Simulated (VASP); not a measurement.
# C (P1) in VASP: a series of runs

C is run at these levels: PBE+D3(BJ); tasks: single point.

All numbers are computed with VASP 6.6.1; they aren't measurements. Logs are shortened: lines on timing, memory, paths and dates and some standing lists are left out, and cuts for length are marked.

## 1. The cell of the first run

The typed cell holds 4 atoms: a = 2.465 Å, b = 3.615 Å, c = 4.270 Å, α = 72.82°, β = 89.97°, γ = 80.18°.

## 2. Single point, PBE+D3(BJ) (atoms displaced along several vibrational modes)

INCAR reads:

```
PREC     = Accurate       # precision mode
ENCUT    = 520            # plane-wave cutoff, eV
EDIFF    = 1E-6           # SCF threshold, eV
ISMEAR   = 0              # smearing method
SIGMA    = 0.03           # smearing width, eV
LREAL    = F              # projectors in reciprocal space
LASPH    = T              # aspherical terms in the spheres
NELM     = 100            # most SCF steps
ALGO     = Normal         # electronic algorithm
ISIF     = 2              # what is computed and relaxed
LWAVE    = F              # write WAVECAR
LCHARG   = T              # write CHGCAR
GGA      = PE             # functional
IVDW     = 12             # dispersion correction
LELF     = T              # ELF
LVHAR    = T            
NBANDS   = 16             # bands
```

KPOINTS reads:

```
Automatic mesh
0
Gamma
  14 10 8
```

POSCAR reads:

```
C
1.0
   -1.2327815062      2.1341012746      0.0000000000
   -1.2327815062      0.0000000000     -3.3978816559
   -3.6983445185     -2.1341012746      0.0000000000
C
4
Direct
    0.2420790764      0.0321375899      0.9086566347
    0.7580107234     -0.0321375899      0.4246467653
    0.2444909339      0.0220136591      0.5778796751
    0.7554192663     -0.0220136591      0.0888169249
```

Potentials or basis: VASP PAW PBE potentials, release 64 (C).

Command:

```sh
$ cat potpaw_PBE.64/C/POTCAR > POTCAR
$ mpirun -np 1 vasp_std > vasp.out
```

OUTCAR:

```text
PREC = Accurate
   ENCUT = 520
   EDIFF = 1E-6
   ISMEAR = 0
   LREAL = F
   LASPH = T
   NELM = 100
   ISIF = 2
   GGA = PE
   IVDW = 12
 IVDW          = 12

 ion  position               nearest neighbor table
   1  0.242  0.032  0.909-   3 1.42   4 1.43   4 1.43
   2  0.758  0.968  0.425-   4 1.42   3 1.43   3 1.44
   3  0.244  0.022  0.578-   1 1.42   2 1.43   2 1.44
   4  0.755  0.978  0.089-   2 1.42   1 1.43   1 1.43

  LATTYP: Found a triclinic cell.
 ALAT       =     3.6146023280
 B/A-ratio  =     1.1812948338
 C/A-ratio  =     0.6818389724
 COS(alpha) =     0.0004620578
 COS(beta)  =     0.1705961997
 COS(gamma) =     0.2954024707

  Lattice vectors:

 A1 = (  -1.2327815062,   0.0000000000,  -3.3978816559)
 A2 = (  -3.6983445185,  -2.1341012746,   0.0000000000)
 A3 = (  -1.2327815062,   2.1341012746,   0.0000000000)

Analysis of symmetry for initial positions (statically):
=====================================================================
 Subroutine PRICEL returns:
 Original cell was already a primitive cell.

 Routine SETGRP: Setting up the symmetry group for a
 triclinic supercell.

 Subroutine GETGRP returns: Found  1 space group operations
 (whereof  1 operations were pure point group operations)
 out of a pool of  2 trial point group operations.

The static configuration has the point symmetry C_1 .

Analysis of symmetry for dynamics (positions and initial velocities):
=====================================================================
 Subroutine PRICEL returns:
 Original cell was already a primitive cell.

 Routine SETGRP: Setting up the symmetry group for a
 triclinic supercell.

 Subroutine GETGRP returns: Found  1 space group operations
 (whereof  1 operations were pure point group operations)
 out of a pool of  2 trial point group operations.

The dynamic configuration has the point symmetry C_1 .

 Subroutine INISYM returns: Found  1 space group operations
 (whereof  1 operations are pure point group operations),
 and found     1 'primitive' translations

----------------------------------------------------------------------------------------

                                     Primitive cell

  volume of cell :      35.7577

[... 91 lines left out ...]
   NELM   =    100;   NELMIN=  2; NELMDL= -5     # of ELM steps
   EDIFF  = 0.1E-05   stopping-criterion for ELM
   LREAL  =      F    real-space projection
   EDIFFG = 0.1E-04   stopping-criterion for IOM
   NSW    =      0    number of steps for IOM
   IBRION =     -1    ionic relax: 0-MD 1-quasi-New 2-CG
   NFREE  =      0    steps in history (QN), initial steepest desc. (CG)
   ISIF   =      2    stress and relaxation
   ISYM   =      2    0-nonsym 1-usesym 2-fastsym
   POTIM  = 0.5000    time-step for ionic-motion
   TEBEG  =    0.0;   TEEND  =   0.0 temperature during run
   PSTRESS=    0.0 pullay stress
   NELECT =      16.0000    total number of electrons
   NUPDOWN=      -1.0000    fix difference up-down
   EMIN   =  10.00;   EMAX   =-10.00  energy-range for DOS
   EFERMI =   0.00;   METHOD = LEGACY
   ISMEAR =     0;   SIGMA  =   0.03  broadening in eV -4-tet -1-fermi 0-gaus
   EFERMI_NEDOS =   21; number of points for ismear=-14 and -15
   IALGO  =     38    algorithm
   IMIX   =      4    mixing-type and parameters
     AMIX     =   0.40;   BMIX     =  1.00
     AMIX_MAG =   1.60;   BMIX_MAG =  1.00
  volume/ion in A,a.u.               =       8.94        60.33
  Fermi-wavevector in a.u.,A,eV,Ry     =   1.252156  2.366231 21.332495  1.567894
  Thomas-Fermi vector in A             =   2.386069
   LORBIT       =      0    0 simple, 1 ext, 2 COOP (PROOUT), +10 PAW based schemes
   GGA     = PE    functional components
   LHFCALC =     F    Hartree Fock is set to
   AEXX    =    0.0000 exact exchange contribution
   IVDW    =    12    specifies the selected vdW correction
   LEPSILON=     F    determine dielectric tensor
   LRPA    =     F    only Hartree local field effects (RPA)
 non-spin polarized calculation
 Gauss-broadening in eV      SIGMA  =   0.03
  energy-cutoff  :      520.00
  volume of cell :       35.76
 maximum number of plane-waves:       981
   NGX =  9   NGY = 13   NGZ = 15

 number of electron      16.0000000 magnetization

 Free energy of the ion-electron system (eV)
  ---------------------------------------------------
  ext. energy  EPLUGINS =         0.00000000
  ---------------------------------------------------
  free energy    TOTEN  =       -36.53832674 eV

  energy without entropy =      -36.53832674  energy(sigma->0) =      -36.53832674

 E-fermi :   4.5965     XC(G=0): -10.2681

 val. band max:        4.4363112741   @ k =  -0.3571   0.3000   0.0000
 cond. band min:       4.9026140079   @ k =   0.3571   0.1000  -0.0000
 fundamental gap:      0.4663027338
 Fermi energy:         4.5965156589

 k-point     1 :       0.0000    0.0000    0.0000
  band No.  band energies     occupation
      1     -15.0026      2.00000
      2      -9.5779      2.00000
      3      -8.6209      2.00000
      4      -1.9423      2.00000
      5      -1.5680      2.00000
      6       1.3164      2.00000
[... 433 lines left out ...]
      3      -8.5386      2.00000
      4      -2.4942      2.00000
      5      -1.9461      2.00000
      6       1.1246      2.00000
[... 8 lines left out ...]
     15      17.1503      0.00000
     16      17.3369      0.00000

 [... further k-points ...]

------------------------ aborting loop because EDIFF is reached ----------------------------------------

 Edisp (eV)   -0.61824

 E8    (eV) :    -0.1750

  FORCE on cell =-STRESS in cart. coord.  units (eV):
  Direction    XX          YY          ZZ          XY          YZ          ZX
  --------------------------------------------------------------------------------------
  -------------------------------------------------------------------------------------
  Total      -0.41498    -0.45864    -0.60368    -0.00358    -0.00485    -0.03109
  in kB     -18.59375   -20.55025   -27.04902    -0.16047    -0.21718    -1.39308
  external pressure =      -22.06 kB  Pullay stress =        0.00 kB

 VOLUME and BASIS-vectors are now :
 -----------------------------------------------------------------------------
  energy-cutoff  :      520.00
  volume of cell :       35.76
      direct lattice vectors                 reciprocal lattice vectors
    -1.232781506  2.134101275  0.000000000    -0.202793438  0.351435993  0.073575252
    -1.232781506  0.000000000 -3.397881656     0.000000000  0.000000000 -0.294301009
    -3.698344518 -2.134101275  0.000000000    -0.202793438 -0.117145331  0.073575252

 POSITION                                       TOTAL-FORCE (eV/Angst)
 -----------------------------------------------------------------------------------
     -3.69857     -1.42254     -0.10920        -0.324893     -0.201429      1.841312
     -3.69811      0.71143     -3.28868        -0.330739     -0.201501     -1.836322
     -2.46574     -0.71149     -0.07480         0.328359      0.201395      1.527808
     -2.46539      1.42260     -3.32308         0.327272      0.201536     -1.532797
 -----------------------------------------------------------------------------------
    total drift:                                0.000022     -0.000056      0.000050

  FREE ENERGIE OF THE ION-ELECTRON SYSTEM (eV)
  ---------------------------------------------------
  free  energy   TOTEN  =       -37.1565662241 eV

  energy  without entropy=      -37.1565662241  energy(sigma->0) =      -37.15656622
```

OSZICAR:

```text
N       E                     dE             d eps       ncg     rms          rms(c)
DAV:   1     0.248982236125E+02    0.24898E+02   -0.75867E+03 18088   0.908E+02
DAV:   2    -0.365590211492E+02   -0.61457E+02   -0.56303E+02 25352   0.181E+02
DAV:   3    -0.388005363270E+02   -0.22415E+01   -0.22325E+01 23088   0.319E+01
DAV:   4    -0.388190693957E+02   -0.18533E-01   -0.18527E-01 23480   0.345E+00
DAV:   5    -0.388193702689E+02   -0.30087E-03   -0.30086E-03 22776   0.418E-01    0.877E+00
DAV:   6    -0.370791697961E+02    0.17402E+01   -0.11869E+00 23304   0.686E+00    0.511E+00
DAV:   7    -0.365293215572E+02    0.54985E+00   -0.14091E+00 24784   0.763E+00    0.146E+00
DAV:   8    -0.365393584222E+02   -0.10037E-01   -0.67029E-02 21648   0.155E+00    0.282E-01
DAV:   9    -0.365381242048E+02    0.12342E-02   -0.21428E-03 23792   0.329E-01    0.916E-02
DAV:  10    -0.365383246326E+02   -0.20043E-03   -0.46208E-04 21504   0.144E-01    0.491E-02
DAV:  11    -0.365383264242E+02   -0.17916E-05   -0.22122E-05 24752   0.338E-02    0.437E-03
DAV:  12    -0.365383267440E+02   -0.31979E-06   -0.11613E-06 19632   0.779E-03
   1 F= -.37156566E+02 E0= -.37156566E+02  d E =-.159817E-16
```

stdout:

```text
POSCAR found type information on POSCAR C
 POSCAR found :  1 types and       4 ions
 scaLAPACK will be used
 LDA part: xc-table for (Slater+PW92), standard interpolation
 POSCAR, INCAR and KPOINTS ok, starting setup
 FFT: planning ... GRIDC
 FFT: planning ... GRID_SOFT
 FFT: planning ... GRID
 WAVECAR not read
 entering main loop
```

Wall time 6.1 min (1 thread of Intel Xeon 8259CL, shared host); peak memory 0.3 GiB.

What came out:

- Free energy: -37.1566 eV
- Pressure: -2.2 GPa
- Largest force: 1.881 eV/Å
- Dispersion energy per atom: -0.155 eV

Forces on the atoms (eV/Å):
```
C   -0.325 -0.201  1.841
C   -0.331 -0.202 -1.836
C    0.328  0.201  1.528
C    0.327  0.202 -1.533
```

Stress tensor (GPa, compression positive):
```
-1.86 -0.02 -0.14
-0.02 -2.06 -0.02
-0.14 -0.02 -2.70
```

Caveat: the cell differs from its parent crystal (atoms displaced along several vibrational modes); forces of over 1 eV/Å act on the atoms, so gaps and moduli don't describe the material at rest.

## 3. Single point, PBE+D3(BJ) (atoms displaced along several vibrational modes)

INCAR reads:

```
SYSTEM = C
PREC     = Accurate       ! precision mode
ENCUT    = 520            ! plane-wave cutoff, eV
EDIFF    = 1E-6           ! SCF threshold, eV
ISMEAR   = 0              ! smearing method
SIGMA    = 0.03           ! smearing width, eV
LREAL    = .FALSE.        ! projectors in reciprocal space
LASPH    = .TRUE.         ! aspherical terms in the spheres
NELM     = 100            ! most SCF steps
ALGO     = Normal         ! electronic algorithm
ISIF     = 2              ! what is computed and relaxed
LWAVE    = .FALSE.        ! write WAVECAR
LCHARG   = .FALSE.        ! write CHGCAR
GGA      = PE             ! functional
IVDW     = 12             ! dispersion correction
NBANDS   = 16             ! bands
```

KPOINTS reads:

```
regular mesh
0
G
  14 10 8
  0 0 0
```

POSCAR reads:

```
C
1.0
   -1.2327815062      2.1341012746      0.0000000000
   -1.2327815062      0.0000000000     -3.3978816559
   -3.6983445185     -2.1341012746      0.0000000000
C
4
Direct
    0.2447650744      0.0213073401      0.9113493727
    0.7553247254     -0.0213073401      0.4219540273
    0.2471769318      0.0111834093      0.5805724131
    0.7527332684     -0.0111834093      0.0861241869
```

Potentials or basis: VASP PAW PBE potentials, release 64 (C).

Command:

```sh
$ cat potpaw_PBE.64/C/POTCAR > POTCAR
$ mpirun -np 1 vasp_std > vasp.out
```

OUTCAR:

```text
SYSTEM = C
   PREC = Accurate
   ENCUT = 520
   EDIFF = 1E-6
   ISMEAR = 0
   LREAL = .FALSE.
   LASPH = .TRUE.
   NELM = 100
   ISIF = 2
   GGA = PE
   IVDW = 12
 IVDW          = 12

 ion  position               nearest neighbor table
   1  0.245  0.021  0.911-   3 1.42   4 1.43   4 1.43
   2  0.755  0.979  0.422-   4 1.42   3 1.43   3 1.43
   3  0.247  0.011  0.581-   1 1.42   2 1.43   2 1.43
   4  0.753  0.989  0.086-   2 1.42   1 1.43   1 1.43

  LATTYP: Found a triclinic cell.
 ALAT       =     3.6146023280
 B/A-ratio  =     1.1812948338
 C/A-ratio  =     0.6818389724
 COS(alpha) =     0.0004620578
 COS(beta)  =     0.1705961997
 COS(gamma) =     0.2954024707

  Lattice vectors:

 A1 = (  -1.2327815062,   0.0000000000,  -3.3978816559)
 A2 = (  -3.6983445185,  -2.1341012746,   0.0000000000)
 A3 = (  -1.2327815062,   2.1341012746,   0.0000000000)

Analysis of symmetry for initial positions (statically):
=====================================================================
 Subroutine PRICEL returns:
 Original cell was already a primitive cell.

[... 175 lines left out ...]
 val. band max:        4.4439558988   @ k =  -0.3571   0.2000   0.0000
 cond. band min:       4.9066990926   @ k =   0.3571   0.1000  -0.0000
 fundamental gap:      0.4627431938
 Fermi energy:         4.6369681847

 k-point     1 :       0.0000    0.0000    0.0000
  band No.  band energies     occupation
      1     -15.0454      2.00000
      2      -9.6507      2.00000
      3      -8.6353      2.00000
      4      -2.0075      2.00000
      5      -1.7264      2.00000
      6       1.4526      2.00000
[... 433 lines left out ...]
      3      -8.5508      2.00000
      4      -2.5360      2.00000
      5      -2.1022      2.00000
      6       1.2583      2.00000
[... 8 lines left out ...]
     15      16.7935      0.00000
     16      17.2627      0.00000

 [... further k-points ...]

------------------------ aborting loop because EDIFF is reached ----------------------------------------

 Edisp (eV)   -0.61681

 E8    (eV) :    -0.1745

  FORCE on cell =-STRESS in cart. coord.  units (eV):
  Direction    XX          YY          ZZ          XY          YZ          ZX
  --------------------------------------------------------------------------------------
  -------------------------------------------------------------------------------------
  Total      -0.07719    -0.07794    -0.22983    -0.03561    -0.00175    -0.01202
  in kB      -3.45842    -3.49204   -10.29771    -1.59541    -0.07854    -0.53873
  external pressure =       -5.75 kB  Pullay stress =        0.00 kB

 VOLUME and BASIS-vectors are now :
 -----------------------------------------------------------------------------
  energy-cutoff  :      520.00
  volume of cell :       35.76
      direct lattice vectors                 reciprocal lattice vectors
    -1.232781506  2.134101275  0.000000000    -0.202793438  0.351435993  0.073575252
    -1.232781506  0.000000000 -3.397881656     0.000000000  0.000000000 -0.294301009
    -3.698344518 -2.134101275  0.000000000    -0.202793438 -0.117145331  0.073575252

 POSITION                                       TOTAL-FORCE (eV/Angst)
 -----------------------------------------------------------------------------------
     -3.69849     -1.42256     -0.07240        -0.099842     -0.073445      1.146500
     -3.69820      0.71145     -3.32548        -0.104449     -0.072756     -1.144928
     -2.46566     -0.71150     -0.03800         0.103304      0.073080      0.815314
     -2.46547      1.42261     -3.35988         0.100987      0.073122     -0.816886
 -----------------------------------------------------------------------------------
    total drift:                               -0.000084     -0.000027     -0.000046

  FREE ENERGIE OF THE ION-ELECTRON SYSTEM (eV)
  ---------------------------------------------------
  free  energy   TOTEN  =       -37.3520707404 eV

  energy  without entropy=      -37.3520707404  energy(sigma->0) =      -37.35207074
```

Run time: 5.4 min. Hardware: 1 thread of Intel Xeon 8259CL, shared host; peak memory 0.3 GiB.

What came out:

| Item | Value |
| --- | --- |
| Free energy | -37.3521 eV |
| Pressure | -0.6 GPa |
| Largest force | 1.153 eV/Å |
| Dispersion energy per atom | -0.154 eV |

Forces on the atoms (eV/Å):
```
C   -0.100 -0.073  1.147
C   -0.104 -0.073 -1.145
C    0.103  0.073  0.815
C    0.101  0.073 -0.817
```

Stress tensor (GPa, compression positive):
```
-0.35 -0.16 -0.05
-0.16 -0.35 -0.01
-0.05 -0.01 -1.03
```

Caveat: the cell differs from its parent crystal (atoms displaced along several vibrational modes); forces of over 1 eV/Å act on the atoms, so gaps and moduli don't describe the material at rest.
